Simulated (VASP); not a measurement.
# Ir (Pm-3m) in VASP: a series of runs

The runs below take Ir through single point, relaxation of cell and atoms, with PBE.

Program: VASP 6.6.1. These are calculated values, not measurements. Logs are shortened: lines on timing, memory, paths and dates and some standing lists are left out, and cuts for length are marked.

### Step 1. The cell of the first run

It takes space group Pm-3m (No. 221, cubic). Conventional cell: a = 2.620 Å, b = 2.620 Å, c = 2.620 Å, α = 90.00°, β = 90.00°, γ = 90.00°. Within 3.5 Å of Ir (site symmetry m-3m) lie 6 Ir at 2.62 Å.

### Step 2. Single point, PBE (volume scaled by 1.06)

Contents of INCAR:

```
SYSTEM = Ir
PREC = Accurate
ENCUT = 520
EDIFF = 1E-7
ISMEAR = -1
SIGMA = 0.05
LREAL = .False.
LASPH = .True.
NELM = 60
ALGO = Normal
ISIF = 2
LWAVE = .False.
LCHARG = .True.
GGA = PE
LELF = .True.
LVHAR = .True.
NBANDS = 10
```

Contents of KPOINTS:

```
Automatic mesh
0
Gamma
  14 14 14
  0 0 0
```

Contents of POSCAR:

```
Ir
1.0
    2.6203697794      0.0000000000      0.0000000000
    0.0000000000      2.6203697794      0.0000000000
    0.0000000000      0.0000000000      2.6203697794
Ir
1
Direct
    0.0000000000      0.0000000000      0.0000000000
```

Potentials or basis: VASP PAW PBE potentials, release 64 (Ir).

Launch:

```bash
$ cat potpaw_PBE.64/Ir/POTCAR > POTCAR
$ mpirun -np 1 vasp_std > vasp.out
```

OUTCAR:

```text
SYSTEM = Ir
   PREC = Accurate
   ENCUT = 520
   EDIFF = 1E-7
   ISMEAR = -1
   LREAL = .False.
   LASPH = .True.
   NELM = 60
   ISIF = 2
   GGA = PE

 ion  position               nearest neighbor table
   1  0.000  0.000  0.000-

  LATTYP: Found a simple cubic cell.
 ALAT       =     2.6203697794

  Lattice vectors:

 A1 = (   2.6203697794,   0.0000000000,   0.0000000000)
 A2 = (   0.0000000000,   2.6203697794,   0.0000000000)
 A3 = (   0.0000000000,   0.0000000000,   2.6203697794)

Analysis of symmetry for initial positions (statically):
=====================================================================
 Subroutine PRICEL returns:
 Original cell was already a primitive cell.

 Routine SETGRP: Setting up the symmetry group for a
 simple cubic supercell.

 Subroutine GETGRP returns: Found 48 space group operations
 (whereof 48 operations were pure point group operations)
 out of a pool of 48 trial point group operations.

The static configuration has the point symmetry O_h .

Analysis of symmetry for dynamics (positions and initial velocities):
=====================================================================
 Subroutine PRICEL returns:
 Original cell was already a primitive cell.

 Routine SETGRP: Setting up the symmetry group for a
 simple cubic supercell.

 Subroutine GETGRP returns: Found 48 space group operations
 (whereof 48 operations were pure point group operations)
 out of a pool of 48 trial point group operations.

The dynamic configuration has the point symmetry O_h .

 Subroutine INISYM returns: Found 48 space group operations
 (whereof 48 operations are pure point group operations),
 and found     1 'primitive' translations

----------------------------------------------------------------------------------------

                                     Primitive cell

  volume of cell :      17.9923

  direct lattice vectors                    reciprocal lattice vectors
     2.620369779  0.000000000  0.000000000     0.381625528  0.000000000  0.000000000
     0.000000000  2.620369779  0.000000000     0.000000000  0.381625528  0.000000000
     0.000000000  0.000000000  2.620369779     0.000000000  0.000000000  0.381625528

  length of vectors
     2.620369779  2.620369779  2.620369779     0.381625528  0.381625528  0.381625528

  position of ions in fractional coordinates (direct lattice)
     0.000000000  0.000000000  0.000000000

  ion indices of the primitive-cell ions
   primitive index   ion index
                 1           1

----------------------------------------------------------------------------------------

 KPOINTS: Automatic mesh

Automatic generation of k-mesh.
 Grid dimensions read from file:
 generate k-points for:   14   14   14

 Generating k-lattice:

  Cartesian coordinates                     Fractional coordinates (reciprocal lattice)
     0.027258966  0.000000000  0.000000000     0.071428571  0.000000000  0.000000000
     0.000000000  0.027258966  0.000000000     0.000000000  0.071428571  0.000000000
     0.000000000  0.000000000  0.027258966     0.000000000  0.000000000  0.071428571

  Length of vectors
     0.027258966  0.027258966  0.027258966

  Shift w.r.t. Gamma in fractional coordinates (k-lattice)
     0.000000000  0.000000000  0.000000000

 Subroutine IBZKPT returns following result:
 ===========================================

 Found    120 irreducible k-points:

 Following reciprocal coordinates:
            Coordinates               Weight
  0.000000  0.000000  0.000000      1.000000
  0.071429  0.000000  0.000000      6.000000
  0.142857  0.000000  0.000000      6.000000
  0.214286  0.000000  0.000000      6.000000
  0.285714  0.000000  0.000000      6.000000
  0.357143  0.000000  0.000000      6.000000
[... 16 lines left out ...]
  0.285714  0.214286  0.000000     24.000000
  0.357143  0.214286  0.000000     24.000000
 [... further k-points ...]
   k-points           NKPTS =    120   k-points in BZ     NKDIM =    120   number of bands    NBANDS=     10
   number of dos      NEDOS =    301   number of ions     NIONS =      1
   total plane-waves  NPLWV =   8000
   dimension x,y,z NGX =    20 NGY =   20 NGZ =   20
   dimension x,y,z NGXF=    40 NGYF=   40 NGZF=   40
   ions per type =               1
   NGX,Y,Z   is equivalent  to a cutoff of  12.69, 12.69, 12.69 a.u.
   NGXF,Y,Z  is equivalent  to a cutoff of  25.38, 25.38, 25.38 a.u.
 SYSTEM =  Ir
   PREC   = accura    normal or accurate (medium, high low for compatibility)
   ISTART =      0    job   : 0-new  1-cont  2-samecut
   ICHARG =      2    charge: 1-file 2-atom 10-const
   ISPIN  =      1    spin polarized calculation?
   LNONCOLLINEAR =      F non collinear calculations
   LSORBIT =      F    spin-orbit coupling
   LASPH  =      T    aspherical Exc in radial PAW
   ENCUT  =  520.0 eV  38.22 Ry    6.18 a.u.   4.87  4.87  4.87*2*pi/ulx,y,z
   NELM   =     60;   NELMIN=  2; NELMDL= -5     # of ELM steps
   EDIFF  = 0.1E-06   stopping-criterion for ELM
   LREAL  =      F    real-space projection
   EDIFFG = 0.1E-05   stopping-criterion for IOM
   NSW    =      0    number of steps for IOM
   IBRION =     -1    ionic relax: 0-MD 1-quasi-New 2-CG
   NFREE  =      0    steps in history (QN), initial steepest desc. (CG)
   ISIF   =      2    stress and relaxation
   ISYM   =      2    0-nonsym 1-usesym 2-fastsym
   POTIM  = 0.5000    time-step for ionic-motion
   TEBEG  =    0.0;   TEEND  =   0.0 temperature during run
   PSTRESS=    0.0 pullay stress
   NELECT =       9.0000    total number of electrons
   NUPDOWN=      -1.0000    fix difference up-down
   EMIN   =  10.00;   EMAX   =-10.00  energy-range for DOS
   EFERMI =   0.00;   METHOD = LEGACY
   ISMEAR =    -1;   SIGMA  =   0.05  broadening in eV -4-tet -1-fermi 0-gaus
   EFERMI_NEDOS =   21; number of points for ismear=-14 and -15
   IALGO  =     38    algorithm
   IMIX   =      4    mixing-type and parameters
     AMIX     =   0.40;   BMIX     =  1.00
     AMIX_MAG =   1.60;   BMIX_MAG =  1.00
  volume/ion in A,a.u.               =      17.99       121.42
  Fermi-wavevector in a.u.,A,eV,Ry     =   1.299550  2.455794 22.977940  1.688831
  Thomas-Fermi vector in A             =   2.430807
   LORBIT       =      0    0 simple, 1 ext, 2 COOP (PROOUT), +10 PAW based schemes
   GGA     = PE    functional components
   LHFCALC =     F    Hartree Fock is set to
   AEXX    =    0.0000 exact exchange contribution
   IVDW    =     0    specifies the selected vdW correction
   LEPSILON=     F    determine dielectric tensor
   LRPA    =     F    only Hartree local field effects (RPA)
 non-spin polarized calculation
  energy-cutoff  :      520.00
  volume of cell :       17.99
 maximum number of plane-waves:       500
 NGX is ok and might be reduce to    20
   NGX =  9   NGY =  9   NGZ =  9

 number of electron       8.9999999 magnetization

 Free energy of the ion-electron system (eV)
  ---------------------------------------------------
  ext. energy  EPLUGINS =         0.00000000
  ---------------------------------------------------
  free energy    TOTEN  =        -7.83410862 eV

  energy without entropy =       -7.82245565  energy(sigma->0) =       -7.82828214

 E-fermi :   6.6447     XC(G=0): -12.4225

 val. band max:        6.6284528777   @ k =   0.1429   0.1429   0.0714
 cond. band min:       6.6893886841   @ k =   0.2143   0.0000   0.0000
 fundamental gap:      0.0609358064
 Fermi energy:         6.6447422290

 k-point     1 :       0.0000    0.0000    0.0000
  band No.  band energies     occupation
      1      -1.9529      2.00000
      2       1.1719      2.00000
      3       1.1719      2.00000
      4       7.7854      0.00000
      5       7.7854      0.00000
      6       7.7854      0.00000
      7      21.8382      0.00000
      8      21.8382      0.00000
      9      21.8382      0.00000
     10      27.4713      0.00000

 k-point     2 :       0.0714    0.0000    0.0000
  band No.  band energies     occupation
      1      -1.8042      2.00000
      2       1.2020      2.00000
      3       1.3107      2.00000
      4       7.6315      0.00000
      5       7.6315      0.00000
      6       7.7972      0.00000
      7      20.8402      0.00000
      8      22.1133      0.00000
      9      22.1133      0.00000
     10      28.1072      0.00000

 k-point     3 :       0.1429    0.0000    0.0000
  band No.  band energies     occupation
      1      -1.3934      2.00000
      2       1.2876      2.00000
      3       1.7361      2.00000
      4       7.2248      0.00002
      5       7.2248      0.00002
      6       7.8305      0.00000
      7      18.8988      0.00000
      8      22.8741      0.00000
      9      22.8741      0.00000
     10      27.7577      0.00000

 k-point     4 :       0.2143    0.0000    0.0000
  band No.  band energies     occupation
      1      -0.8176      2.00000
      2       1.4143      2.00000
      3       2.4616      2.00000
      4       6.6894      0.58101
      5       6.6894      0.58101
      6       7.8789      0.00000
      7      16.8800      0.00000
      8      23.9688      0.00000
      9      23.9688      0.00000
     10      26.1744      0.00000
[... 222 lines left out ...]
 k-point    22 :       0.2143    0.2143    0.0000
  band No.  band energies     occupation
      1       0.2707      2.00000
      2       2.2369      2.00000
      3       3.1089      2.00000
      4       5.5768      2.00000
      5       6.7175      0.37826
      6       6.9416      0.00526
      7      18.3908      0.00000
      8      18.7274      0.00000
      9      26.1947      0.00000
     10      26.2713      0.00000

 k-point    23 :       0.2857    0.2143    0.0000
  band No.  band energies     occupation
      1       0.7843      2.00000
      2       2.4768      2.00000
      3       3.7322      2.00000
      4       5.4613      2.00000
      5       6.2898      1.99835
      6       6.9284      0.00686
      7      16.4894      0.00000
      8      19.5887      0.00000
      9      25.6021      0.00000
     10      27.5129      0.00000

 k-point    24 :       0.3571    0.2143    0.0000
  band No.  band energies     occupation
      1       1.2199      2.00000
      2       2.6008      2.00000
      3       3.7854      2.00000
      4       5.8683      2.00000
      5       6.4166      1.97935
      6       6.9895      0.00202
      7      14.6109      0.00000
      8      20.6486      0.00000
      9      24.8053      0.00000
     10      28.2950      0.00000

 [... further k-points ...]
[... 5 lines left out ...]
  --------------------------------------------------------------------------------------
  -------------------------------------------------------------------------------------
  Total       -1.3736937     -1.3736937     -1.3736937     -0.0000000      0.0000000      0.0000000
  in kB     -122.3243041   -122.3243041   -122.3243041     -0.0000000      0.0000000      0.0000000
  external PRESSURE =    -122.3243041 kB  Pullay stress =       0.0000000 kB

 VOLUME and BASIS-vectors are now :
 -----------------------------------------------------------------------------
  energy-cutoff  :      520.00
  volume of cell :       17.99
      direct lattice vectors                 reciprocal lattice vectors
     2.620369779  0.000000000  0.000000000     0.381625528  0.000000000  0.000000000
     0.000000000  2.620369779  0.000000000     0.000000000  0.381625528  0.000000000
     0.000000000  0.000000000  2.620369779     0.000000000  0.000000000  0.381625528

 POSITION                                       TOTAL-FORCE (eV/Angst)
 -----------------------------------------------------------------------------------
      0.00000      0.00000      0.00000         0.000000      0.000000      0.000000
 -----------------------------------------------------------------------------------
    total drift:                               -0.000000      0.000000      0.000000

  FREE ENERGIE OF THE ION-ELECTRON SYSTEM (eV)
  ---------------------------------------------------
  free  energy   TOTEN  =        -7.8341086244 eV

  energy  without entropy=       -7.8224556486  energy(sigma->0) =       -7.82828214
```

Wall time 8.4 s (1 thread of Intel Xeon 6975P-C (Granite Rapids), shared host); peak memory 0.14 GiB.

Results:

| Quantity | Value |
| --- | --- |
| Free energy | -7.8341 eV |
| Pressure | -12.2 GPa |

Levels at points of the mesh, in eV from the Fermi level:
```csv
k point,band 1,band 2,band 3,band 4,band 5,band 6,band 7,band 8
"(0.00, 0.00, 0.00)",-8.60,-5.47,-5.47,1.14,1.14,1.14,15.19,15.19
"(0.50, 0.00, 0.00)",-5.77,-4.82,-1.33,-1.33,-0.68,1.38,5.38,16.28
"(0.50, 0.50, 0.00)",-5.81,-4.36,-0.86,-0.86,3.00,4.43,4.43,10.41
"(0.50, 0.50, 0.50)",-4.68,-4.68,-4.68,3.16,3.16,9.49,10.23,10.23
```

Caveat: the cell differs from its parent crystal (volume scaled by 1.06); spin-orbit coupling is left out, which moves the levels of the heavy elements.

### Step 3. Single point, PBE

This run uses another cell than the first one, of 16.97 Å³/atom, 0.943 times its volume.

Contents of INCAR:

```
ALGO     = Normal         # electronic algorithm
EDIFF    = 1E-6           # SCF threshold, eV
ENCUT    = 500            # plane-wave cutoff, eV
GGA      = PE             # functional
GGA_COMPAT= F            
ISIF     = 2              # what is computed and relaxed
ISMEAR   = -1             # smearing method
LASPH    = T              # aspherical terms in the spheres
LCHARG   = T              # write CHGCAR
LELF     = T              # ELF
LREAL    = F              # projectors in reciprocal space
LVHAR    = T            
LWAVE    = F              # write WAVECAR
NBANDS   = 10             # bands
NELM     = 120            # most SCF steps
PREC     = Accurate       # precision mode
SIGMA    = 0.05           # smearing width, eV
```

Contents of KPOINTS:

```
k-points
0
Gamma
  14 14 14
```

Contents of POSCAR:

```
Ir
1.0
    2.5699655024      0.0000000000      0.0000000000
    0.0000000000      2.5699655024      0.0000000000
    0.0000000000      0.0000000000      2.5699655024
Ir
1
Direct
    0.0000000000      0.0000000000      0.0000000000
```

Potentials or basis: VASP PAW PBE potentials, release 64 (Ir).

Launch:

```bash
$ cat potpaw_PBE.64/Ir/POTCAR > POTCAR
$ mpirun -np 1 vasp_std > vasp.out
```

Wall time 6 s (1 thread of Intel Xeon 6975P-C (Granite Rapids), shared host); peak memory 0.14 GiB.

The run converged. Its results:

| Property | Result |
| --- | --- |
| Free energy | -7.8743 eV |
| Pressure | 0.2 GPa |

Levels at points of the mesh, in eV from the Fermi level:
| k point | band 1 | band 2 | band 3 | band 4 | band 5 | band 6 | band 7 | band 8 | band 9 |
| --- | --- | --- | --- | --- | --- | --- | --- | --- | --- |
| (0.00, 0.00, 0.00) | -9.10 | -5.94 | -5.94 | 1.28 | 1.28 | 1.28 | 15.58 | 15.58 | 15.58 |
| (0.50, 0.00, 0.00) | -6.15 | -5.23 | -1.45 | -1.45 | -0.89 | 1.55 | 5.86 | 16.35 | 20.11 |
| (0.50, 0.50, 0.00) | -6.36 | -4.69 | -0.94 | -0.94 | 3.31 | 4.51 | 4.51 | 11.27 | 14.12 |
| (0.50, 0.50, 0.50) | -5.13 | -5.13 | -5.13 | 3.50 | 3.50 | 9.31 | 10.73 | 10.73 | 10.73 |

Caveat: spin-orbit coupling is left out, which moves the levels of the heavy elements.

[end of part 1 of 2]
